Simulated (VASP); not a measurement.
Input of a VASP 6.6.1 run:

The input INCAR:

```
SYSTEM = ZnO
ALGO = Normal
EDIFF = 1E-6
ENCUT = 600
GGA = PE
GGA_COMPAT = .FALSE.
ISIF = 2
ISMEAR = 0
LASPH = .TRUE.
LCHARG = .FALSE.
LREAL = .FALSE.
LWAVE = .FALSE.
NBANDS = 26
NELM = 120
PREC = Accurate
SIGMA = 0.05
```

KPOINTS

```
k-points
0
G
  9 9 6
  0 0 0
```

File POSCAR:

```
ZnO
1.0
    3.2797238684      0.0000000000      0.0000000000
   -1.6398619342      2.8403241874      0.0000000000
    0.0000000000      0.0000000000      5.0465601497
Zn O
2 2
Direct
    0.3333333333      0.6666666667     -0.0005384615
    0.6666666667      0.3333333333      0.4994615385
    0.3333333333      0.6666666667      0.3888733766
    0.6666666667      0.3333333333      0.8888733766
```

Potentials or basis: VASP PAW PBE potentials, release 64 (Zn, O).

Launch:

```console
$ cat potpaw_PBE.64/Zn/POTCAR potpaw_PBE.64/O/POTCAR > POTCAR
$ mpirun -np 1 vasp_std > vasp.out
```

Q: Estimate the largest force.

A: 0.126 eV/Å.

Q: What does it give for the band gap on the k mesh?

A: 0.85 eV.

Stress tensor (GPa, compression positive):
```
 5.61  0.00  0.00
 0.00  5.61  0.00
 0.00  0.00 11.50
```

Caveat: the cell differs from its parent crystal (atoms displaced along a vibrational mode, the cell strained); the stress differs along the axes, from 6 to 11 GPa.

The PBE single point behind this (4 atoms in its input) took 37 s of wall time on one MPI rank of Intel Xeon 8481C. The host was shared with other jobs, which can slow a run.
